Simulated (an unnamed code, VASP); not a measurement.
Cs in VASP and in the unnamed code

```
Cs
1.0
    -3.07716    3.07716    3.07716
     3.07716   -3.07716    3.07716
     6.15431    6.15431    0.00000
Cs
2
Direct
  0.00000 0.00000 0.00000
  0.50000 0.50000 0.50000
```

Alike in both runs: task single point; functional PBE; k mesh 7 × 7 × 5; occupations fermi-dirac, width 0.08 eV; no spin polarisation.

|  | VASP | unnamed code |
| --- | --- | --- |
| version | VASP 6.6.1 | unnamed code |
| potentials or method | VASP PAW PBE potentials, release 64 (Cs_sv), cutoff 520 eV | all-electron LAPW, scalar-relativistic |

```csv
,VASP,unnamed code,unnamed code less VASP
pressure (GPa),0.0,0.0,+0.01
```

The unnamed code ran all-electron here, and VASP with PAW potentials.

Spin-orbit coupling is off throughout.

Run times:

|  | VASP | unnamed code |
| --- | --- | --- |
| wall time | not given | 4.7 s |
| run on | 1 core | 2 threads |
| processor | Intel Xeon 6975P-C (Granite Rapids) | Arm Neoverse V1 |
| launch command | `mpirun -np 1 vasp_std > vasp.out` | `dft run input.yaml --threads 2 --pin off --max-ram 4096MiB --backend cpu --events-out ev --progress --plain --runs-dir out` |

Each time is that of a single run on a host shared with other jobs, which can slow it. A run may also have computed things that aren't shown. The unnamed code was a development build.
